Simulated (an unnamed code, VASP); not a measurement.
MoSe3: VASP beside the unnamed code

Contents of INCAR:

```
SYSTEM = MoSe3
ALGO = Normal ; EDIFF = 1E-7
EDIFFG = -0.08 ; ENCUT = 500
GGA = PE ; GGA_COMPAT = .False.
IBRION = 2 ; ISIF = 3
ISMEAR = 0 ; ISPIN = 2
LASPH = .True. ; LCHARG = .False.
LMAXMIX = 4 ; LORBIT = 11
LREAL = .False. ; LWAVE = .False.
MAGMOM = 1 0 0 0 ; NELM = 200
NELMIN = 4 ; NSW = 36
PREC = Accurate ; SIGMA = 0.15
```

Contents of KPOINTS:

```
k-points
0
Gamma
  3 3 3
  0 0 0
```

The input POSCAR:

```
MoSe3
1.0
    0.0000000000      3.6966782000      3.6966782000
    3.6966782000      0.0000000000      3.6966782000
    3.6966782000      3.6966782000      0.0000000000
Mo Se
1 3
Direct
    0.0000000000      0.0000000000      0.0000000000
    0.5000000000      0.5000000000      0.5000000000
    0.2500000000      0.2500000000      0.2500000000
    0.7500000000      0.7500000000      0.7500000000
```

Input for the unnamed code:

```yaml
crystal:
  lattice:
    - [0.0, 3.6966782, 3.6966782]
    - [3.6966782, 0.0, 3.6966782]
    - [3.6966782, 3.6966782, 0.0]
  atoms:
    - { symbol: Mo, position: [0.0, 0.0, 0.0], spin: 1.0 }
    - { symbol: Se, position: [0.5, 0.5, 0.5] }
    - { symbol: Se, position: [0.25, 0.25, 0.25] }
    - { symbol: Se, position: [0.75, 0.75, 0.75] }
basis:
  ecutwfc: 420
kpoints:
  mp_grid: { grid: [3, 3, 3] }
hamiltonian:
  xc: pbe
scf:
  occupations: { method: gaussian, width: 0.15 }
  lower_state_search: "off"
output:
  forces: true
  stress: true
  eigenvalues: true
  populations: true
magnetization:
  spin_polarized: true
relax:
  adjacent_minimum: "off"
  f_tol: 0.08
  max_steps: 16
  cell: { stress_tol: 0.8 }
```

Change from the starting cell: species swapped into the ScCu3 type (Fm-3m, No. 225).

Alike in both runs: task relaxation of cell and atoms; functional PBE; k mesh 3 × 3 × 3; occupations gaussian, width 0.15 eV; collinear spin.

|  | VASP | unnamed code |
| --- | --- | --- |
| version | VASP 6.6.1 | unnamed code |
| potentials or method | VASP PAW PBE potentials, release 64 (Mo_sv, Se), cutoff 500 eV | scalar-relativistic, plane waves, PAW |
| valence electrons in the cell | 32 | 62 |

|  | VASP | unnamed code | unnamed code less VASP |
| --- | --- | --- | --- |
| gap on the k mesh at the Fermi level, each at its own relaxed structure (eV) | none | none | - |
| net moment per atom (μB) | 0.00 | 0.08 | +0.076 |
| size of the moment on the site where the two differ most (μB) | 0.00 | 0.30 | +0.304 |
| relaxed volume (Å³/atom) | 17.47 | 17.46 | -0.011 |
| relaxed cell length with the largest relative difference (Å) | 4.624 | 4.623 | -0.0009 |

Site moments also hang on the region over which each program counts them. A gap of «none» marks a metal or a gap that the smearing closes. VASP's potentials hold 32 valence electrons a cell and the unnamed code's 62, so a difference there can come from the potentials and not from the codes.

The k mesh is coarse, so the values compare programs but aren't converged. Noted on VASP's run: the volume moved by over 15 %.

Time and hardware:

- unnamed code: 23 s of wall time on 1 thread of an Arm Neoverse V1, started by `dft run input.yaml --threads 1 --pin off --max-ram 2560MiB --backend cpu --events-out ev --progress --plain --runs-dir out`.

Each time is that of a single run on a shared host, so it is rough. The unnamed code's time covers its whole relaxation, of 7 steps. The unnamed code was a development build. These times show the scale of the cost.
